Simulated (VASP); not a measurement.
# GaN (P6_3mc) in VASP: further runs

Runs on GaN. Level: PBEsol. Tasks: elastic constants.

Program: VASP 6.6.1. These are calculated values, not measurements. Logs are shortened: lines on timing, memory, paths and dates and some standing lists are left out, and cuts for length are marked.

## 1. The cell of the first run

It takes space group P6_3mc (No. 186, hexagonal). Conventional cell: a = 3.172 Å, b = 3.172 Å, c = 5.168 Å, α = 90.00°, β = 90.00°, γ = 120.00°. Ga (site symmetry 3m) has 4 N at 1.94 to 1.95 Å within 2.6 Å. Within 2.6 Å of N (site symmetry 3m) lie 4 Ga at 1.94 to 1.95 Å.

## 2. Elastic constants, PBEsol

INCAR

```
PREC = Accurate
ENCUT = 600
EDIFF = 1E-8
ISMEAR = 0
SIGMA = 0.01
LREAL = F
LASPH = T
NELM = 60
ALGO = Normal
ISIF = 3
LWAVE = F
LCHARG = F
GGA = PS
NBANDS = 26
IBRION = 6
NFREE = 2
POTIM = 0.015
NSW = 1
```

KPOINTS

```
regular mesh
0
Gamma
  8 8 4
```

POSCAR

```
GaN
1.0
    3.1717448337      0.0000000000      0.0000000000
   -1.5858724169      2.7468116003      0.0000000000
    0.0000000000      0.0000000000      5.1677780790
Ga N
2 2
Direct
    0.3333333333      0.6666666667     -0.0007981541
    0.6666666667      0.3333333333      0.4992018459
    0.3333333333      0.6666666667      0.3757981541
    0.6666666667      0.3333333333      0.8757981541
```

Potentials or basis: VASP PAW PBE potentials, release 64 (Ga_d, N).

On the command line:

```
cat potpaw_PBE.64/Ga_d/POTCAR potpaw_PBE.64/N/POTCAR > POTCAR
mpirun -np 1 vasp_std > vasp.out
```

OUTCAR:

```text
PREC = Accurate
   ENCUT = 600
   EDIFF = 1E-8
   ISMEAR = 0
   LREAL = F
   LASPH = T
   NELM = 60
   ISIF = 3
   GGA = PS
   IBRION = 6
   NFREE = 2
   POTIM = 0.015
   NSW = 1

 ion  position               nearest neighbor table
   1  0.333  0.667  0.999-   4 1.94   4 1.94   4 1.94   3 1.95
   2  0.667  0.333  0.499-   3 1.94   3 1.94   3 1.94   4 1.95
   3  0.333  0.667  0.376-   2 1.94   2 1.94   2 1.94   1 1.95
   4  0.667  0.333  0.876-   1 1.94   1 1.94   1 1.94   2 1.95

  LATTYP: Found a hexagonal cell.
 ALAT       =     3.1717448337
 C/A-ratio  =     1.6293170951

  Lattice vectors:

 A1 = (   3.1717448337,   0.0000000000,   0.0000000000)
 A2 = (  -1.5858724169,   2.7468116003,   0.0000000000)
 A3 = (   0.0000000000,   0.0000000000,   5.1677780790)

Analysis of symmetry for initial positions (statically):
=====================================================================
 Subroutine PRICEL returns:
 Original cell was already a primitive cell.

 Routine SETGRP: Setting up the symmetry group for a
 hexagonal supercell.

 Subroutine GETGRP returns: Found 12 space group operations
 (whereof  6 operations were pure point group operations)
 out of a pool of 24 trial point group operations.

The static configuration has the point symmetry C_3v.
 The point group associated with its full space group is C_6v.

Analysis of symmetry for dynamics (positions and initial velocities):
=====================================================================
 Subroutine PRICEL returns:
 Original cell was already a primitive cell.

 Routine SETGRP: Setting up the symmetry group for a
 hexagonal supercell.

 Subroutine GETGRP returns: Found 12 space group operations
 (whereof  6 operations were pure point group operations)
 out of a pool of 24 trial point group operations.

The dynamic configuration has the point symmetry C_3v.
 The point group associated with its full space group is C_6v.

 Subroutine INISYM returns: Found 12 space group operations
 (whereof  6 operations are pure point group operations),
 and found     1 'primitive' translations

----------------------------------------------------------------------------------------

                                     Primitive cell

  volume of cell :      45.0226

  direct lattice vectors                    reciprocal lattice vectors
     3.171744834  0.000000000  0.000000000     0.315283874  0.182029230  0.000000000
    -1.585872417  2.746811600  0.000000000     0.000000000  0.364058460  0.000000000
     0.000000000  0.000000000  5.167778079     0.000000000  0.000000000  0.193506761

  length of vectors
     3.171744834  3.171744834  5.167778079     0.364058460  0.364058460  0.193506761

  position of ions in fractional coordinates (direct lattice)
     0.333333333  0.666666667  0.999201846
     0.666666667  0.333333333  0.499201846
     0.333333333  0.666666667  0.375798154
     0.666666667  0.333333333  0.875798154

  ion indices of the primitive-cell ions
   primitive index   ion index
                 1           1
                 2           2
                 3           3
                 4           4

----------------------------------------------------------------------------------------

 KPOINTS: regular mesh

Automatic generation of k-mesh.
 Grid dimensions read from file:
 generate k-points for:    8    8    4

 Generating k-lattice:

  Cartesian coordinates                     Fractional coordinates (reciprocal lattice)
     0.039410484  0.022753654  0.000000000     0.125000000  0.000000000  0.000000000
     0.000000000  0.045507307  0.000000000     0.000000000  0.125000000  0.000000000
     0.000000000  0.000000000  0.048376690     0.000000000  0.000000000  0.250000000

  Length of vectors
     0.045507307  0.045507307  0.048376690

  Shift w.r.t. Gamma in fractional coordinates (k-lattice)
     0.000000000  0.000000000  0.000000000

[... 63 lines left out ...]
   EMIN   =  10.00;   EMAX   =-10.00  energy-range for DOS
   EFERMI =   0.00;   METHOD = LEGACY
   ISMEAR =     0;   SIGMA  =   0.01  broadening in eV -4-tet -1-fermi 0-gaus
   EFERMI_NEDOS =   21; number of points for ismear=-14 and -15
   IALGO  =     38    algorithm
   IMIX   =      4    mixing-type and parameters
     AMIX     =   0.40;   BMIX     =  1.00
     AMIX_MAG =   1.60;   BMIX_MAG =  1.00
  volume/ion in A,a.u.               =      11.26        75.96
  Fermi-wavevector in a.u.,A,eV,Ry     =   1.519493  2.871425 31.413929  2.308859
  Thomas-Fermi vector in A             =   2.628471
   LORBIT       =      0    0 simple, 1 ext, 2 COOP (PROOUT), +10 PAW based schemes
   GGA     = PS    functional components
   LHFCALC =     F    Hartree Fock is set to
   AEXX    =    0.0000 exact exchange contribution
   IVDW    =     0    specifies the selected vdW correction
   LEPSILON=     F    determine dielectric tensor
   LRPA    =     F    only Hartree local field effects (RPA)
 finite differences with symmetry
 non-spin polarized calculation
 Gauss-broadening in eV      SIGMA  =   0.01
  energy-cutoff  :      600.00
  volume of cell :       45.02
 maximum number of plane-waves:      1521
 NGX is ok and might be reduce to    28
   NGX = 13   NGY = 13   NGZ = 21

--------------------------------------- Ionic step        1  -------------------------------------------

 number of electron      35.9999993 magnetization

 Free energy of the ion-electron system (eV)
  ---------------------------------------------------
  ext. energy  EPLUGINS =         0.00000000
  ---------------------------------------------------
  free energy    TOTEN  =       -26.26916985 eV

  energy without entropy =      -26.26916985  energy(sigma->0) =      -26.26916985

------------------------ aborting loop because EDIFF is reached ----------------------------------------

  FORCE on cell =-STRESS in cart. coord.  units (eV):
  Direction    XX          YY          ZZ          XY          YZ          ZX
  --------------------------------------------------------------------------------------
  -------------------------------------------------------------------------------------
  Total        0.4422699      0.4422699      0.4468871     -0.0000000      0.0000000      0.0000000
  in kB       15.7386326     15.7386326     15.9029387     -0.0000000      0.0000000      0.0000000
  external PRESSURE =      15.7934013 kB  Pullay stress =       0.0000000 kB
[... 95 lines left out ...]
  FREE ENERGIE OF THE ION-ELECTRON SYSTEM (eV)
  ---------------------------------------------------
  free  energy   TOTEN  =       -26.2488729451 eV

  energy  without entropy=      -26.2488729451  energy(sigma->0) =      -26.24887295

[... ionic steps 4 to 18 ...]

--------------------------------------- Ionic step       19  -------------------------------------------

 number of electron      35.9999993 magnetization

------------------------ aborting loop because EDIFF is reached ----------------------------------------
[... 71 lines left out ...]
--------------------------------------- Ionic step       21  -------------------------------------------

 number of electron      35.9999993 magnetization

 Free energy of the ion-electron system (eV)
  ---------------------------------------------------
  ext. energy  EPLUGINS =         0.00000000
  ---------------------------------------------------
  free energy    TOTEN  =       -26.26712033 eV

  energy without entropy =      -26.26712033  energy(sigma->0) =      -26.26712033

 E-fermi :   5.4759     XC(G=0): -11.9838

 val. band max:        5.3569344876   @ k =   0.0000   0.0000   0.0000
 cond. band min:       7.3086755847   @ k =   0.0000   0.0000   0.0000
 fundamental gap:      1.9517410971
 Fermi energy:         5.4759206565

 k-point     1 :       0.0000    0.0000    0.0000
  band No.  band energies     occupation
      1     -10.7585      2.00000
      2      -9.7511      2.00000
      3      -8.0701      2.00000
      4      -8.0493      2.00000
      5      -8.0493      2.00000
      6      -7.9825      2.00000
[... 685 lines left out ...]
     25      17.3921      0.00000
     26      17.5168      0.00000

 [... further k-points ...]

------------------------ aborting loop because EDIFF is reached ----------------------------------------

  FORCE on cell =-STRESS in cart. coord.  units (eV):
  Direction    XX          YY          ZZ          XY          YZ          ZX
  --------------------------------------------------------------------------------------
  -------------------------------------------------------------------------------------
  Total        0.3615334      0.3615334      0.6111613     -0.0000000      0.0000000     -0.0000000
  in kB       12.8655420     12.8655420     21.7488095     -0.0000000      0.0000000     -0.0000000
  external PRESSURE =      15.8266312 kB  Pullay stress =       0.0000000 kB
[... 19 lines left out ...]
  FREE ENERGIE OF THE ION-ELECTRON SYSTEM (eV)
  ---------------------------------------------------
  free  energy   TOTEN  =       -26.2671203269 eV

  energy  without entropy=      -26.2671203269  energy(sigma->0) =      -26.26712033

 INTERNAL STRAIN TENSORS FROM STRAINED CELLS
 ============================================

 INTERNAL STRAIN TENSOR FOR ION    1 for displacements in x,y,z  (eV/Angst):
          X           Y           Z          XY          YZ          ZX
  --------------------------------------------------------------------------------
  x     0.00000    -0.00000    -0.00000    -8.31951     0.00000    -5.62964
  y    -8.35105     8.36580    -0.00000    -0.00013    -5.62912     0.00010
  z    -5.46964    -5.47652    10.38327    -0.00125     0.00156    -0.00000

 INTERNAL STRAIN TENSORS FROM DISPLACED ATOMS
 ============================================

 INTERNAL STRAIN TENSOR FOR ION    1 for displacements in x,y,z  (eV/Angst):
          X           Y           Z          XY          YZ          ZX
  --------------------------------------------------------------------------------
  x     0.00000    -0.00000    -0.00000    -8.32640     0.00000    -5.62593
  y    -8.32640     8.32640     0.00000    -0.00000    -5.62590     0.00000
  z    -5.47139    -5.47139    10.29326     0.00000     0.00000    -0.00000

 INTERNAL STRAIN TENSOR FOR ION    4 for displacements in x,y,z  (eV/Angst):
          X           Y           Z          XY          YZ          ZX
  --------------------------------------------------------------------------------
  x    -0.00000     0.00000     0.00000     9.69130    -0.00000     5.63722
  y     9.69130    -9.69130     0.00000     0.00000     5.63719    -0.00000
  z     5.45818     5.45818   -10.32387    -0.00000     0.00000     0.00000

 Eigenvectors and eigenvalues of the dynamical matrix
 ----------------------------------------------------

   1 f  =   20.550504 THz   129.122622 2PiTHz  685.491013 cm-1    84.990015 meV
             X         Y         Z           dx          dy          dz
     -0.000000  1.831208  5.163653     0.000000    0.000000    0.038275
      1.585872  0.915604  2.579764     0.000000    0.000000   -0.038275
     -0.000000  1.831208  1.942041     0.000000    0.000000   -0.706070
      1.585872  0.915604  4.525931    -0.000000   -0.000000    0.706070
[... 71 lines left out ...]
  12 f/i=    0.003915 THz     0.024596 2PiTHz    0.130575 cm-1     0.016189 meV
             X         Y         Z           dx          dy          dz
     -0.000000  1.831208  5.163653     0.000000    0.000000    0.645351
      1.585872  0.915604  2.579764     0.000000    0.000000    0.645351
     -0.000000  1.831208  1.942041     0.000000    0.000000    0.289001
      1.585872  0.915604  4.525931     0.000000    0.000000    0.289001

--------------------------------------------------------------------------------------------------------

 ELASTIC MODULI CONTR FROM IONIC RELAXATION (kBar)
 Direction    XX          YY          ZZ          XY          YZ          ZX
 --------------------------------------------------------------------------------
 XX        -657.4697    300.1658    337.0023      0.0000     -0.0000     -0.0000
 YY         300.1658   -657.4697    337.0023      0.0000      0.0000     -0.0000
 ZZ         337.0023    337.0023   -635.7085     -0.0000      0.0000      0.0000
 XY           0.0000      0.0000     -0.0000   -478.8177      0.0000     -0.0000
 YZ          -0.0000     -0.0000      0.0000     -0.0000   -174.5098      0.0000
 ZX          -0.0000      0.0000      0.0000      0.0000      0.0000   -174.5115
 --------------------------------------------------------------------------------

 TOTAL ELASTIC MODULI (kBar)
 Direction    XX          YY          ZZ          XY          YZ          ZX
 --------------------------------------------------------------------------------
 XX        3512.0694   1333.2438    965.8541     -0.0000     -0.0000     -0.0000
 YY        1333.2438   3512.0694    965.8541     -0.0000      0.0000     -0.0000
 ZZ         965.8541    965.8541   3915.8657     -0.0000      0.0000      0.0000
 XY          -0.0000     -0.0000     -0.0000   1089.4128      0.0000     -0.0000
 YZ          -0.0000     -0.0000      0.0000     -0.0000    918.4540     -0.0000
 ZX          -0.0000      0.0000      0.0000      0.0000     -0.0000    918.4526
 --------------------------------------------------------------------------------
```

Wall time 27 min (1 thread of Oxide Virtual Turin-like, shared host); peak memory 0.36 GiB.

Results:

| Item | Value |
| --- | --- |
| Voigt bulk modulus | 196 GPa |
| Highest phonon frequency at Γ, LO-TO splitting left out | 685 cm⁻¹ |

Phonon frequencies in cm⁻¹ (negative: imaginary):
| q point | frequencies |
| --- | --- |
| (0.000, 0.000, 0.000) | 0 0 0 137 137 331 527 549 549 559 559 685 |

Elastic tensor in Voigt notation (GPa, in the Cartesian axes of the cell as first typed):
```
353 135  98   0   0   0
135 353  98   0   0   0
 98  98 393   0   0   0
  0   0   0  92   0   0
  0   0   0   0  92   0
  0   0   0   0   0 109
```

Clamped-ion elastic tensor (GPa):
```
419 105  64   0   0   0
105 419  64   0   0   0
 64  64 457   0   0   0
  0   0   0 109   0   0
  0   0   0   0 109   0
  0   0   0   0   0 157
```

Pressure term: the cell is under a pressure of 1.6 GPa, the mean of the first three numbers on the first "in kB" line of OUTCAR. By convention, VASP's IBRION = 6 tables give the curvature of the energy in logarithmic strain, while the moduli and stability follow from the slopes of stress against strain. In a stressed cell the two differ by the pressure in the nine constants of the upper-left block (C11, C12, …, C33). So 1.6 GPa was added to those nine, and the others, such as C44, are unchanged. That makes C11 353 GPa in place of 351, and the Voigt bulk modulus 196 GPa in place of 194. The table in the OUTCAR excerpt is as VASP printed it.

Caveat: the cell is under stress, which shifts elastic constants; the PAW data sets were made with another functional, which shifts forces and pressure a little.

## 3. Elastic constants, PBEsol

This run uses another cell than the first one, of 11.31 Å³/atom.

INCAR

```
SYSTEM = GaN
ALGO = Normal
EDIFF = 1E-8
ENCUT = 600
GGA = PS
IBRION = 6
ISIF = 3
ISMEAR = 0
LASPH = .TRUE.
LCHARG = .FALSE.
LREAL = .FALSE.
LWAVE = .FALSE.
NBANDS = 26
NELM = 60
NFREE = 2
NSW = 1
POTIM = 0.015
PREC = Accurate
SIGMA = 0.01
```

KPOINTS

```
k-points
0
G
  8 8 4
  0 0 0
```

POSCAR

```
GaN
1.0
    3.1771259003      0.0000000000      0.0000000000
   -1.5885629501      2.7514717407      0.0000000000
    0.0000000000      0.0000000000      5.1764183605
Ga N
2 2
Direct
    0.3333333333      0.6666666667     -0.0008038554
    0.6666666667      0.3333333333      0.4991961446
    0.3333333333      0.6666666667      0.3758038554
    0.6666666667      0.3333333333      0.8758038554
```

Potentials or basis: VASP PAW PBE potentials, release 64 (Ga_d, N).

On the command line:

```
cat potpaw_PBE.64/Ga_d/POTCAR potpaw_PBE.64/N/POTCAR > POTCAR
mpirun -np 1 vasp_std > vasp.out
```

Wall time 41 min (1 thread of Oxide Virtual Turin-like, shared host); peak memory 0.36 GiB.

The run converged. Its results:

- Voigt bulk modulus: 191 GPa
- Highest phonon frequency at Γ, LO-TO splitting left out: 681 cm⁻¹

Phonon frequencies in cm⁻¹ (negative: imaginary):
```csv
q point,frequencies
"(0.000, 0.000, 0.000)",0 0 0 137 137 329 523 545 545 554 554 681
```

Elastic tensor in Voigt notation (GPa, in the Cartesian axes of the cell as first typed):
```
348 131  94   0   0   0
131 348  94   0   0   0
 94  94 388   0   0   0
  0   0   0  92   0   0
  0   0   0   0  92   0
  0   0   0   0   0 109
```

Clamped-ion elastic tensor (GPa):
```
411 102  62   0   0   0
102 411  62   0   0   0
 62  62 448   0   0   0
  0   0   0 108   0   0
  0   0   0   0 108   0
  0   0   0   0   0 155
```

Pressure term: here the cell is under a pressure of 0.60 GPa, so 0.60 GPa was added to the nine constants of the upper-left block (C11, C12, …, C33).

Caveat: the PAW data sets were made with another functional, which shifts forces and pressure a little.

## 4. Elastic constants, PBEsol

This run uses another cell than the first one, of 11.37 Å³/atom.

INCAR

```
SYSTEM = GaN
PREC = Accurate ; ENCUT = 600
EDIFF = 1E-8 ; ISMEAR = 0
SIGMA = 0.01 ; LREAL = .FALSE.
LASPH = .TRUE. ; NELM = 60
ALGO = Normal ; ISIF = 3
LWAVE = .FALSE. ; LCHARG = .FALSE.
GGA = PS ; NBANDS = 26
IBRION = 6 ; NFREE = 2
POTIM = 0.015 ; NSW = 1
```

KPOINTS

```
regular mesh
0
G
  8 8 4
  0 0 0
```

POSCAR

```
GaN
1.0
    3.1825860146      0.0000000000      0.0000000000
   -1.5912930073      2.7562003384      0.0000000000
    0.0000000000      0.0000000000      5.1854291207
Ga N
2 2
Direct
    0.3333333333      0.6666666667     -0.0008064438
    0.6666666667      0.3333333333      0.4991935562
    0.3333333333      0.6666666667      0.3758064438
    0.6666666667      0.3333333333      0.8758064438
```

On the command line:

```
cat potpaw_PBE.64/Ga_d/POTCAR potpaw_PBE.64/N/POTCAR > POTCAR
mpirun -np 1 vasp_std > vasp.out
```

Run time: 39 min. Hardware: 1 thread of Oxide Virtual Turin-like, shared host; peak memory 0.36 GiB.

It converged, with:

```yaml
Voigt_bulk_modulus: 187 GPa
Highest_phonon_frequency_at_Γ_LO-TO_splitting_left_out: 676 cm⁻¹
```

Phonon frequencies in cm⁻¹ (negative: imaginary):
| q point | frequencies |
| --- | --- |
| (0.000, 0.000, 0.000) | 0 0 0 137 137 327 519 541 541 550 550 676 |

Elastic tensor in Voigt notation (GPa, in the Cartesian axes of the cell as first typed):
```
344 126  91   0   0   0
126 344  91   0   0   0
 91  91 383   0   0   0
  0   0   0  92   0   0
  0   0   0   0  92   0
  0   0   0   0   0 109
```

Clamped-ion elastic tensor (GPa):
```
404  98  60   0   0   0
 98 404  60   0   0   0
 60  60 440   0   0   0
  0   0   0 108   0   0
  0   0   0   0 108   0
  0   0   0   0   0 153
```

Pressure term: here the cell is under a tension of 0.38 GPa (a pressure of −0.38 GPa), so 0.38 GPa was taken from the nine constants of the upper-left block (C11, C12, …, C33).

Caveat: the PAW data sets were made with another functional, which shifts forces and pressure a little.
